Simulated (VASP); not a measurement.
Input of a VASP 6.6.1 run:

INCAR

```
SYSTEM = CsCl
PREC = Accurate ; ENCUT = 500
EDIFF = 1E-6 ; ISMEAR = 0
SIGMA = 0.05 ; LREAL = .False.
LASPH = .True. ; NELM = 120
ALGO = Normal ; ISIF = 2
LWAVE = .False. ; LCHARG = .True.
GGA = PS ; LELF = .True.
LVHAR = .True. ; NBANDS = 15
GGA_COMPAT = .False.
```

File KPOINTS:

```
Automatic mesh
0
Gamma
  6 6 6
  0 0 0
```

Contents of POSCAR:

```
CsCl
1.0
    0.0000000000      3.3696000000      3.3696000000
    3.3696000000      0.0000000000      3.3696000000
    3.3696000000      3.3696000000      0.0000000000
Cs Cl
1 1
Direct
    0.0000000000      0.0000000000      0.0000000000
    0.5000000000      0.5000000000      0.5000000000
```

Potentials or basis: VASP PAW PBE potentials, release 64 (Cs_sv, Cl).

The run is started by

```console
$ cat potpaw_PBE.64/Cs_sv/POTCAR potpaw_PBE.64/Cl/POTCAR > POTCAR
$ mpirun -np 1 vasp_std > vasp.out
```

Question: Predict the pressure.

Answer: 1.3 GPa.

Question: Estimate the band gap on the k mesh.

Answer: 5.00 eV, indirect (least direct gap 5.14 eV).

Caveat: the cell differs from its parent crystal (strain -0.040 along x and y, -0.040 along z); the PAW data sets were made with another functional, which shifts forces and pressure a little; spin-orbit coupling is left out, which moves the levels of the heavy elements. A k mesh can miss the band edges.

Cost: the PBEsol single point behind this (2 atoms in its input) needed 37 s of wall time on one MPI rank of Intel Xeon 8259CL. The host was shared with other jobs, which can slow a run.
